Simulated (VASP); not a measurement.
Input of a VASP 6.6.1 run:

File INCAR:

```
PREC = Accurate
ENCUT = 520
EDIFF = 1E-6
ISMEAR = -1
SIGMA = 0.03
LREAL = F
LASPH = T
NELM = 80
ALGO = Normal
ISIF = 2
LWAVE = F
LCHARG = F
GGA = PE
NBANDS = 13
```

The input KPOINTS:

```
Automatic mesh
0
Gamma
  16 16 16
```

File POSCAR:

```
Mo
1.0
   -1.6008091059      1.6008091059      1.6008091059
    1.6008091059     -1.6008091059      1.6008091059
    1.6008091059      1.6008091059     -1.6008091059
Mo
1
Direct
    0.0000000000      0.0000000000      0.0000000000
```

Potentials or basis: VASP PAW PBE potentials, release 64 (Mo_sv).

Command:

```console
$ cat potpaw_PBE.64/Mo_sv/POTCAR > POTCAR
$ mpirun -np 1 vasp_std > vasp.out
```

(1) Predict the pressure.

(2) Predict the band gap on the k mesh.

## Answers

(1) -9.0 GPa.

(2) zero (band 7 reaches 15.54 eV, above the bottom of band 8 at 10.56 eV).

Cost: the PBE single point behind this took 13 s of wall time on one MPI rank of Intel Xeon Platinum 8488C (Sapphire Rapids). The host was shared, so the time is rough.
